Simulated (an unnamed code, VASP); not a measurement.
## One calculation of KCl, two programs

```xyz
2
Lattice="4.4498 0.0000 0.0000 2.2249 3.8536 0.0000 2.2249 1.2845 3.6332" Properties=species:S:1:pos:R:3 pbc="T T T"
K     0.0000    0.0000    0.0000
Cl    4.4498    2.5691    1.8166
```

Alike in both runs: task single point; functional r2SCAN; k mesh 3 × 3 × 3; no spin polarisation.

```csv
,VASP,unnamed code
version,VASP 6.6.1,unnamed code
potentials or method,"VASP PAW PBE potentials, release 64 (K_sv, Cl), cutoff 550 eV","plane waves, PAW"
occupations,"gaussian, width 0.01 eV",fixed
valence electrons in the cell,16,16
```

```tsv
	VASP	unnamed code	unnamed code less VASP
gap on the k mesh at the Fermi level (eV)	5.83	5.82	-0.004
```

VASP's potentials were made for PBE, not for r2SCAN.

The k mesh is coarse, so the values compare programs but aren't converged.
